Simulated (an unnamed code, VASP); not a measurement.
MnZnW3: VASP beside the unnamed code

```xyz
5
Lattice="4.5327 0.0000 0.0000 0.0000 4.5327 0.0000 0.0000 0.0000 4.5327" Properties=species:S:1:pos:R:3 pbc="T T T"
Mn    0.0000    0.0000    0.0000
Zn    2.2663    2.2663    2.2663
W     0.0000    2.2663    2.2663
W     2.2663    0.0000    2.2663
W     2.2663    2.2663    0.0000
```

Alike in both runs: functional PBE; k mesh 4 × 4 × 4; occupations gaussian, width 0.1 eV; collinear spin.

The unnamed code relaxed the structure, and its values are those at the end. VASP's run is a single point on that final structure, the one shown.

|  | VASP | unnamed code |
| --- | --- | --- |
| version | VASP 6.6.1 | unnamed code |
| potentials or method | VASP PAW PBE potentials, release 64 (Mn_pv, Zn, W_sv) | scalar-relativistic, plane waves, PAW |
| plane-wave cutoff (eV) | 520 | 420 |
| valence electrons in the cell | 67 | 69 |

The unnamed code gave:

```
gap on the k mesh at the Fermi level (eV)                     : none
pressure (GPa)                                                : 0.0
net moment per atom (μB)                                      : 0.66
size of the moment on the site where the two differ most (μB) : 3.97
```

Task: Which values does VASP return?

Result: gap on the k mesh at the Fermi level (eV): none; pressure (GPa): 0.7; net moment per atom (μB): 0.66; size of the moment on the site where the two differ most (μB): 3.81.

Site moments also hang on the region over which each program counts them. A gap of «none» marks a metal or a gap that the smearing closes. With one functional, cell and mesh, what is left measures potentials, basis and numerics. VASP's potentials hold 67 valence electrons a cell and the unnamed code's 69, so a difference there can come from the potentials and not from the codes.

Neither program's run includes spin-orbit coupling.

Run times:

|  | VASP | unnamed code |
| --- | --- | --- |
| wall time | not given | 47 s |
| run on | 1 core | 1 thread |
| processor | Intel Xeon 6975P-C (Granite Rapids) | Arm Neoverse V2 |
| launch command | `mpirun -np 1 vasp_std > vasp.out` | `dft run input.yaml --threads 1 --pin off --max-ram 2560MiB --backend cpu --events-out ev --progress --plain --runs-dir out` |

Each run was timed once on a host shared with other jobs, which can slow it. The unnamed code's time covers its whole relaxation, of 8 steps. The unnamed code was a development build.
